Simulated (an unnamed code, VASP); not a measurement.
# Sn in VASP and in the unnamed code

```
Sn
1.0
    -1.85603    1.90871    2.33834
     1.85603   -1.90871    2.33834
     1.85603    1.90871   -2.33834
Sn
1
Direct
  0.00000 0.00000 0.00000
```

Change from the starting cell: strain +0.0750 x Voigt [1, 1, 0, 0, 0, 0], atoms carried along.

Alike in both runs: task single point; functional r2SCAN; k mesh 20 × 20 × 20; occupations gaussian, width 0.15 eV; no spin polarisation.

```csv
,VASP,unnamed code
version,VASP 6.6.1,unnamed code
potentials or method,"VASP PAW PBE potentials, release 64 (Sn_d)","scalar-relativistic, plane waves, PAW"
plane-wave cutoff (eV),520,500
valence electrons in the cell,14,14
```

```tsv
	VASP	unnamed code	unnamed code less VASP
gap on the k mesh at the Fermi level (eV)	none	none	-
pressure (GPa)	-6.4	-6.4	+0.06
traceless stress, the component that is largest in VASP (GPa)	0.26	0.26	-0.001
```

VASP's potentials were made for PBE, not for r2SCAN. A gap of «none» marks a metal or a gap that the smearing closes.

Cost of the runs:

|  | VASP | unnamed code |
| --- | --- | --- |
| wall time | not given | 35 s |
| run on | 1 core | 1 thread |
| processor | Intel Xeon 6975P-C (Granite Rapids) | Intel Xeon at 2.7 GHz |
| launch command | `mpirun -np 1 vasp_std > vasp.out` | `dft run input.yaml --threads 1 --pin off --max-ram 2560MiB --backend cpu --events-out ev --progress --plain --runs-dir out` |

Each run was timed once on a shared host, so it is rough. A run may also have computed things that aren't shown. The unnamed code was a development build. These times show the scale of the cost.
